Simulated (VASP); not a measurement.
# Ga (Pm-3m) in VASP: further runs

Runs on Ga. Level: PBE. Tasks: single point.

Program: VASP 6.6.1. These are calculated values, not measurements. Logs are shortened: lines on timing, memory, paths and dates and some standing lists are left out, and cuts for length are marked.

## 1. The cell of the first run

Symmetry: Pm-3m, No. 221, cubic system. The conventional cell has a = 2.699 Å, b = 2.699 Å, c = 2.699 Å, α = 90.00°, β = 90.00°, γ = 90.00°. Ga (site symmetry m-3m) has 6 Ga at 2.70 Å within 3.6 Å.

## 2. Single point, PBE (volume scaled by 0.98)

INCAR

```
SYSTEM = Ga
  ALGO = Normal
  EDIFF = 1E-6
  ENCUT = 520
  GGA = PE
  ISIF = 2
  ISMEAR = -1
  LASPH = .TRUE.
  LCHARG = .TRUE.
  LELF = .TRUE.
  LREAL = .FALSE.
  LVHAR = .TRUE.
  LWAVE = .FALSE.
  NBANDS = 12
  NELM = 60
  PREC = Accurate
  SIGMA = 0.08
```

KPOINTS

```
k-points
0
G
  16 16 16
  0 0 0
```

POSCAR

```
Ga
1.0
    2.6990717582      0.0000000000      0.0000000000
    0.0000000000      2.6990717582      0.0000000000
    0.0000000000      0.0000000000      2.6990717582
Ga
1
Direct
    0.0000000000      0.0000000000      0.0000000000
```

Potentials or basis: VASP PAW PBE potentials, release 64 (Ga_d).

Run with:

```
$ cat potpaw_PBE.64/Ga_d/POTCAR > POTCAR
$ mpirun -np 1 vasp_std > vasp.out
```

OUTCAR:

```text
SYSTEM = Ga
   EDIFF = 1E-6
   ENCUT = 520
   GGA = PE
   ISIF = 2
   ISMEAR = -1
   LASPH = .TRUE.
   LREAL = .FALSE.
   NELM = 60
   PREC = Accurate

 ion  position               nearest neighbor table
   1  0.000  0.000  0.000-

  LATTYP: Found a simple cubic cell.
 ALAT       =     2.6990717582

  Lattice vectors:

 A1 = (   2.6990717582,   0.0000000000,   0.0000000000)
 A2 = (   0.0000000000,   2.6990717582,   0.0000000000)
 A3 = (   0.0000000000,   0.0000000000,   2.6990717582)

Analysis of symmetry for initial positions (statically):
=====================================================================
 Subroutine PRICEL returns:
 Original cell was already a primitive cell.

 Routine SETGRP: Setting up the symmetry group for a
 simple cubic supercell.

 Subroutine GETGRP returns: Found 48 space group operations
 (whereof 48 operations were pure point group operations)
 out of a pool of 48 trial point group operations.

The static configuration has the point symmetry O_h .

Analysis of symmetry for dynamics (positions and initial velocities):
=====================================================================
 Subroutine PRICEL returns:
 Original cell was already a primitive cell.

 Routine SETGRP: Setting up the symmetry group for a
 simple cubic supercell.

 Subroutine GETGRP returns: Found 48 space group operations
 (whereof 48 operations were pure point group operations)
 out of a pool of 48 trial point group operations.

The dynamic configuration has the point symmetry O_h .

 Subroutine INISYM returns: Found 48 space group operations
 (whereof 48 operations are pure point group operations),
 and found     1 'primitive' translations

----------------------------------------------------------------------------------------

                                     Primitive cell

  volume of cell :      19.6627

  direct lattice vectors                    reciprocal lattice vectors
     2.699071758  0.000000000  0.000000000     0.370497745  0.000000000  0.000000000
     0.000000000  2.699071758  0.000000000     0.000000000  0.370497745  0.000000000
     0.000000000  0.000000000  2.699071758     0.000000000  0.000000000  0.370497745

  length of vectors
     2.699071758  2.699071758  2.699071758     0.370497745  0.370497745  0.370497745

  position of ions in fractional coordinates (direct lattice)
     0.000000000  0.000000000  0.000000000

  ion indices of the primitive-cell ions
   primitive index   ion index
[... 73 lines left out ...]
   EDIFF  = 0.1E-05   stopping-criterion for ELM
   LREAL  =      F    real-space projection
   EDIFFG = 0.1E-04   stopping-criterion for IOM
   NSW    =      0    number of steps for IOM
   IBRION =     -1    ionic relax: 0-MD 1-quasi-New 2-CG
   NFREE  =      0    steps in history (QN), initial steepest desc. (CG)
   ISIF   =      2    stress and relaxation
   ISYM   =      2    0-nonsym 1-usesym 2-fastsym
   POTIM  = 0.5000    time-step for ionic-motion
   TEBEG  =    0.0;   TEEND  =   0.0 temperature during run
   PSTRESS=    0.0 pullay stress
   NELECT =      13.0000    total number of electrons
   NUPDOWN=      -1.0000    fix difference up-down
   EMIN   =  10.00;   EMAX   =-10.00  energy-range for DOS
   EFERMI =   0.00;   METHOD = LEGACY
   ISMEAR =    -1;   SIGMA  =   0.08  broadening in eV -4-tet -1-fermi 0-gaus
   EFERMI_NEDOS =   21; number of points for ismear=-14 and -15
   IALGO  =     38    algorithm
   IMIX   =      4    mixing-type and parameters
     AMIX     =   0.40;   BMIX     =  1.00
     AMIX_MAG =   1.60;   BMIX_MAG =  1.00
  volume/ion in A,a.u.               =      19.66       132.69
  Fermi-wavevector in a.u.,A,eV,Ry     =   1.426182  2.695093 27.674171  2.033994
  Thomas-Fermi vector in A             =   2.546486
   LORBIT       =      0    0 simple, 1 ext, 2 COOP (PROOUT), +10 PAW based schemes
   GGA     = PE    functional components
   LHFCALC =     F    Hartree Fock is set to
   AEXX    =    0.0000 exact exchange contribution
   IVDW    =     0    specifies the selected vdW correction
   LEPSILON=     F    determine dielectric tensor
   LRPA    =     F    only Hartree local field effects (RPA)
 non-spin polarized calculation
  energy-cutoff  :      520.00
  volume of cell :       19.66
 maximum number of plane-waves:       552
   NGX = 11   NGY = 11   NGZ = 11

 number of electron      13.0000020 magnetization

 Free energy of the ion-electron system (eV)
  ---------------------------------------------------
  ext. energy  EPLUGINS =         0.00000000
  ---------------------------------------------------
  free energy    TOTEN  =        -2.82740343 eV

  energy without entropy =       -2.81809577  energy(sigma->0) =       -2.82274960

 E-fermi :   4.9297     XC(G=0): -10.7316

 val. band max:        4.8502810912   @ k =   0.3750   0.2500   0.1875
 cond. band min:       4.9404967763   @ k =   0.3125   0.1250   0.0000
 fundamental gap:      0.0902156852
 Fermi energy:         4.9296874779

 k-point     1 :       0.0000    0.0000    0.0000
  band No.  band energies     occupation
      1     -10.2180      2.00000
      2     -10.2180      2.00000
      3      -9.6804      2.00000
      4      -9.6804      2.00000
      5      -9.6804      2.00000
      6      -5.7700      2.00000
      7      14.0079      0.00000
      8      14.0079      0.00000
      9      14.0079      0.00000
     10      16.9307      0.00000
     11      16.9307      0.00000
     12      19.4957      0.00000
[... 331 lines left out ...]
 k-point    24 :       0.5000    0.1250    0.0000
  band No.  band energies     occupation
      1     -10.1387      2.00000
      2      -9.8681      2.00000
      3      -9.8478      2.00000
      4      -9.8247      2.00000
      5      -9.6883      2.00000
      6      -1.0130      2.00000
      7       1.0664      2.00000
      8      14.4151      0.00000
      9      17.7159      0.00000
     10      17.8628      0.00000
     11      22.2856      0.00000
     12      22.4303      0.00000

 [... further k-points ...]
[... 5 lines left out ...]
  --------------------------------------------------------------------------------------
  -------------------------------------------------------------------------------------
  Total        0.1346898      0.1346898      0.1346898      0.0000000      0.0000000     -0.0000000
  in kB       10.9749357     10.9749357     10.9749357      0.0000000      0.0000000     -0.0000000
  external PRESSURE =      10.9749357 kB  Pullay stress =       0.0000000 kB

 VOLUME and BASIS-vectors are now :
 -----------------------------------------------------------------------------
  energy-cutoff  :      520.00
  volume of cell :       19.66
      direct lattice vectors                 reciprocal lattice vectors
     2.699071758  0.000000000  0.000000000     0.370497745  0.000000000  0.000000000
     0.000000000  2.699071758  0.000000000     0.000000000  0.370497745  0.000000000
     0.000000000  0.000000000  2.699071758     0.000000000  0.000000000  0.370497745

 POSITION                                       TOTAL-FORCE (eV/Angst)
 -----------------------------------------------------------------------------------
      0.00000      0.00000      0.00000         0.000000      0.000000      0.000000
 -----------------------------------------------------------------------------------
    total drift:                                0.000000      0.000000      0.000000

  FREE ENERGIE OF THE ION-ELECTRON SYSTEM (eV)
  ---------------------------------------------------
  free  energy   TOTEN  =        -2.8274034308 eV

  energy  without entropy=       -2.8180957740  energy(sigma->0) =       -2.82274960
```

OSZICAR:

```text
N       E                     dE             d eps       ncg     rms          rms(c)
DAV:   1     0.447876436922E+02    0.44788E+02   -0.66202E+03  4276   0.186E+03
DAV:   2    -0.515898136292E+00   -0.45304E+02   -0.43727E+02  4168   0.266E+02
DAV:   3    -0.282861724079E+01   -0.23127E+01   -0.23079E+01  4660   0.473E+01
DAV:   4    -0.284909195478E+01   -0.20475E-01   -0.20473E-01  4436   0.476E+00
DAV:   5    -0.284933223213E+01   -0.24028E-03   -0.24027E-03  4712   0.489E-01    0.928E-01
DAV:   6    -0.282997788736E+01    0.19354E-01   -0.41041E-02  4832   0.395E+00    0.460E-01
DAV:   7    -0.282760341093E+01    0.23745E-02   -0.68114E-03  5472   0.133E+00    0.137E-01
DAV:   8    -0.282739653381E+01    0.20688E-03   -0.70537E-04  4504   0.426E-01    0.144E-02
DAV:   9    -0.282740317541E+01   -0.66416E-05   -0.11688E-05  4660   0.359E-02    0.344E-03
DAV:  10    -0.282740343084E+01   -0.25543E-06   -0.51127E-07  3156   0.114E-02
   1 F= -.28274034E+01 E0= -.28227496E+01  d E =-.930766E-02
```

Wall time 9.7 s (1 thread of Intel Xeon 6975P-C (Granite Rapids), shared host); peak memory 0.15 GiB.

What came out:

* Free energy: -2.8274 eV
* Pressure: 1.1 GPa

Levels at points of the mesh, in eV from the Fermi level:
| k point | band 4 | band 5 | band 6 | band 7 | band 8 | band 9 |
| --- | --- | --- | --- | --- | --- | --- |
| (0.00, 0.00, 0.00) | -14.61 | -14.61 | -10.70 | 9.08 | 9.08 | 9.08 |
| (0.50, 0.00, 0.00) | -14.76 | -14.60 | -6.24 | -4.20 | 12.59 | 12.59 |
| (0.50, 0.50, 0.00) | -14.74 | -14.47 | -1.58 | -0.69 | -0.69 | 4.22 |
| (0.50, 0.50, 0.50) | -14.46 | -14.46 | 2.66 | 2.66 | 2.66 | 3.99 |

Caveat: the cell differs from its parent crystal (volume scaled by 0.98).

## 3. Single point, PBE

This run uses another cell than the first one, of 20.06 Å³/atom, 1.020 times its volume.

INCAR

```
ALGO = Normal
EDIFF = 1E-7
ENCUT = 520
GGA = PE
ISIF = 2
ISMEAR = -1
LASPH = True
LCHARG = False
LREAL = False
LWAVE = False
NBANDS = 12
NELM = 80
PREC = Accurate
SIGMA = 0.08
```

KPOINTS

```
k-points
0
Gamma
  16 16 16
```

POSCAR

```
Ga
1.0
    2.7173092827      0.0000000000      0.0000000000
    0.0000000000      2.7173092827      0.0000000000
    0.0000000000      0.0000000000      2.7173092827
Ga
1
Direct
    0.0000000000      0.0000000000      0.0000000000
```

Potentials or basis: VASP PAW PBE potentials, release 64 (Ga_d).

Run with:

```
$ cat potpaw_PBE.64/Ga_d/POTCAR > POTCAR
$ mpirun -np 1 vasp_std > vasp.out
```

OUTCAR:

```text
EDIFF = 1E-7
   ENCUT = 520
   GGA = PE
   ISIF = 2
   ISMEAR = -1
   LASPH = True
   LREAL = False
   NELM = 80
   PREC = Accurate

 ion  position               nearest neighbor table
   1  0.000  0.000  0.000-

  LATTYP: Found a simple cubic cell.
 ALAT       =     2.7173092827

  Lattice vectors:

 A1 = (   2.7173092827,   0.0000000000,   0.0000000000)
 A2 = (   0.0000000000,   2.7173092827,   0.0000000000)
 A3 = (   0.0000000000,   0.0000000000,   2.7173092827)

Analysis of symmetry for initial positions (statically):
=====================================================================
 Subroutine PRICEL returns:
 Original cell was already a primitive cell.

 Routine SETGRP: Setting up the symmetry group for a
 simple cubic supercell.

 Subroutine GETGRP returns: Found 48 space group operations
 (whereof 48 operations were pure point group operations)
 out of a pool of 48 trial point group operations.

The static configuration has the point symmetry O_h .

Analysis of symmetry for dynamics (positions and initial velocities):
=====================================================================
 Subroutine PRICEL returns:
 Original cell was already a primitive cell.

 Routine SETGRP: Setting up the symmetry group for a
 simple cubic supercell.

 Subroutine GETGRP returns: Found 48 space group operations
 (whereof 48 operations were pure point group operations)
 out of a pool of 48 trial point group operations.

The dynamic configuration has the point symmetry O_h .

 Subroutine INISYM returns: Found 48 space group operations
 (whereof 48 operations are pure point group operations),
 and found     1 'primitive' translations

----------------------------------------------------------------------------------------

                                     Primitive cell

  volume of cell :      20.0640

  direct lattice vectors                    reciprocal lattice vectors
     2.717309283  0.000000000  0.000000000     0.368011108  0.000000000  0.000000000
     0.000000000  2.717309283  0.000000000     0.000000000  0.368011108  0.000000000
     0.000000000  0.000000000  2.717309283     0.000000000  0.000000000  0.368011108

  length of vectors
     2.717309283  2.717309283  2.717309283     0.368011108  0.368011108  0.368011108

  position of ions in fractional coordinates (direct lattice)
     0.000000000  0.000000000  0.000000000

  ion indices of the primitive-cell ions
   primitive index   ion index
                 1           1

----------------------------------------------------------------------------------------

 KPOINTS: k-points

Automatic generation of k-mesh.
 Grid dimensions read from file:
 generate k-points for:   16   16   16

 Generating k-lattice:

  Cartesian coordinates                     Fractional coordinates (reciprocal lattice)
     0.023000694  0.000000000  0.000000000     0.062500000  0.000000000  0.000000000
     0.000000000  0.023000694  0.000000000     0.000000000  0.062500000  0.000000000
     0.000000000  0.000000000  0.023000694     0.000000000  0.000000000  0.062500000

  Length of vectors
     0.023000694  0.023000694  0.023000694

  Shift w.r.t. Gamma in fractional coordinates (k-lattice)
     0.000000000  0.000000000  0.000000000

 Subroutine IBZKPT returns following result:
 ===========================================

 Found    165 irreducible k-points:

 Following reciprocal coordinates:
            Coordinates               Weight
  0.000000  0.000000  0.000000      1.000000
  0.062500  0.000000  0.000000      6.000000
  0.125000  0.000000  0.000000      6.000000
  0.187500  0.000000  0.000000      6.000000
  0.250000  0.000000  0.000000      6.000000
  0.312500  0.000000  0.000000      6.000000
[... 16 lines left out ...]
  0.437500  0.125000  0.000000     24.000000
  0.500000  0.125000  0.000000     12.000000
 [... further k-points ...]
   k-points           NKPTS =    165   k-points in BZ     NKDIM =    165   number of bands    NBANDS=     12
   number of dos      NEDOS =    301   number of ions     NIONS =      1
   total plane-waves  NPLWV =   8000
   dimension x,y,z NGX =    20 NGY =   20 NGZ =   20
   dimension x,y,z NGXF=    40 NGYF=   40 NGZF=   40
   ions per type =               1
   NGX,Y,Z   is equivalent  to a cutoff of  12.24, 12.24, 12.24 a.u.
   NGXF,Y,Z  is equivalent  to a cutoff of  24.47, 24.47, 24.47 a.u.
 SYSTEM =  unknown system
   PREC   = accura    normal or accurate (medium, high low for compatibility)
   ISTART =      0    job   : 0-new  1-cont  2-samecut
   ICHARG =      2    charge: 1-file 2-atom 10-const
   ISPIN  =      1    spin polarized calculation?
   LNONCOLLINEAR =      F non collinear calculations
   LSORBIT =      F    spin-orbit coupling
   LASPH  =      T    aspherical Exc in radial PAW
   ENCUT  =  520.0 eV  38.22 Ry    6.18 a.u.   5.05  5.05  5.05*2*pi/ulx,y,z
   NELM   =     80;   NELMIN=  2; NELMDL= -5     # of ELM steps
   EDIFF  = 0.1E-06   stopping-criterion for ELM
   LREAL  =      F    real-space projection
   EDIFFG = 0.1E-05   stopping-criterion for IOM
   NSW    =      0    number of steps for IOM
   IBRION =     -1    ionic relax: 0-MD 1-quasi-New 2-CG
   NFREE  =      0    steps in history (QN), initial steepest desc. (CG)
   ISIF   =      2    stress and relaxation
   ISYM   =      2    0-nonsym 1-usesym 2-fastsym
   POTIM  = 0.5000    time-step for ionic-motion
   TEBEG  =    0.0;   TEEND  =   0.0 temperature during run
   PSTRESS=    0.0 pullay stress
   NELECT =      13.0000    total number of electrons
   NUPDOWN=      -1.0000    fix difference up-down
   EMIN   =  10.00;   EMAX   =-10.00  energy-range for DOS
   EFERMI =   0.00;   METHOD = LEGACY
   ISMEAR =    -1;   SIGMA  =   0.08  broadening in eV -4-tet -1-fermi 0-gaus
   EFERMI_NEDOS =   21; number of points for ismear=-14 and -15
   IALGO  =     38    algorithm
   IMIX   =      4    mixing-type and parameters
     AMIX     =   0.40;   BMIX     =  1.00
     AMIX_MAG =   1.60;   BMIX_MAG =  1.00
  volume/ion in A,a.u.               =      20.06       135.40
  Fermi-wavevector in a.u.,A,eV,Ry     =   1.416610  2.677004 27.303941  2.006783
  Thomas-Fermi vector in A             =   2.537926
   LORBIT       =      0    0 simple, 1 ext, 2 COOP (PROOUT), +10 PAW based schemes
   GGA     = PE    functional components
   LHFCALC =     F    Hartree Fock is set to
   AEXX    =    0.0000 exact exchange contribution
   IVDW    =     0    specifies the selected vdW correction
   LEPSILON=     F    determine dielectric tensor
   LRPA    =     F    only Hartree local field effects (RPA)
 non-spin polarized calculation
  energy-cutoff  :      520.00
  volume of cell :       20.06
 maximum number of plane-waves:       554
   NGX = 11   NGY = 11   NGZ = 11

 number of electron      13.0000027 magnetization

 Free energy of the ion-electron system (eV)
  ---------------------------------------------------
  ext. energy  EPLUGINS =         0.00000000
  ---------------------------------------------------
  free energy    TOTEN  =        -2.82896348 eV

  energy without entropy =       -2.81926789  energy(sigma->0) =       -2.82411568

 E-fermi :   4.7627     XC(G=0): -10.6330

 val. band max:        4.6841386235   @ k =   0.3750   0.2500   0.1875
 cond. band min:       4.7702966809   @ k =   0.3125   0.1250   0.0000
 fundamental gap:      0.0861580574
 Fermi energy:         4.7626704371

 k-point     1 :       0.0000    0.0000    0.0000
  band No.  band energies     occupation
      1     -10.3620      2.00000
      2     -10.3620      2.00000
      3      -9.8496      2.00000
      4      -9.8496      2.00000
      5      -9.8496      2.00000
      6      -5.8038      2.00000
      7      13.6985      0.00000
      8      13.6985      0.00000
      9      13.6985      0.00000
     10      16.6290      0.00000
     11      16.6290      0.00000
     12      19.0838      0.00000

 k-point     2 :       0.0625    0.0000    0.0000
  band No.  band energies     occupation
      1     -10.3605      2.00000
      2     -10.3487      2.00000
      3      -9.8551      2.00000
      4      -9.8551      2.00000
      5      -9.8492      2.00000
      6      -5.7247      2.00000
      7      12.4235      0.00000
      8      13.7809      0.00000
      9      13.7809      0.00000
     10      16.6963      0.00000
     11      17.5689      0.00000
     12      19.6119      0.00000
[... 316 lines left out ...]
 k-point    24 :       0.5000    0.1250    0.0000
  band No.  band energies     occupation
      1     -10.2866      2.00000
      2     -10.0279      2.00000
      3     -10.0060      2.00000
      4      -9.9869      2.00000
      5      -9.8572      2.00000
      6      -1.1568      2.00000
      7       0.9843      2.00000
      8      14.0741      0.00000
      9      17.4221      0.00000
     10      17.4574      0.00000
     11      21.9494      0.00000
     12      22.0139      0.00000

 [... further k-points ...]
[... 5 lines left out ...]
  --------------------------------------------------------------------------------------
  -------------------------------------------------------------------------------------
  Total        0.0152684      0.0152684      0.0152684      0.0000000     -0.0000000     -0.0000000
  in kB        1.2192297      1.2192297      1.2192297      0.0000000     -0.0000000     -0.0000000
  external PRESSURE =       1.2192297 kB  Pullay stress =       0.0000000 kB

 VOLUME and BASIS-vectors are now :
 -----------------------------------------------------------------------------
  energy-cutoff  :      520.00
  volume of cell :       20.06
      direct lattice vectors                 reciprocal lattice vectors
     2.717309283  0.000000000  0.000000000     0.368011108  0.000000000  0.000000000
     0.000000000  2.717309283  0.000000000     0.000000000  0.368011108  0.000000000
     0.000000000  0.000000000  2.717309283     0.000000000  0.000000000  0.368011108

 POSITION                                       TOTAL-FORCE (eV/Angst)
 -----------------------------------------------------------------------------------
      0.00000      0.00000      0.00000         0.000000      0.000000      0.000000
 -----------------------------------------------------------------------------------
    total drift:                                0.000000      0.000000      0.000000

  FREE ENERGIE OF THE ION-ELECTRON SYSTEM (eV)
  ---------------------------------------------------
  free  energy   TOTEN  =        -2.8289634797 eV

  energy  without entropy=       -2.8192678886  energy(sigma->0) =       -2.82411568
```

Run time: 11 s. Hardware: 1 thread of Intel Xeon 6975P-C (Granite Rapids), shared host; peak memory 0.15 GiB.

What came out:

* Free energy: -2.8290 eV
* Pressure: 0.1 GPa
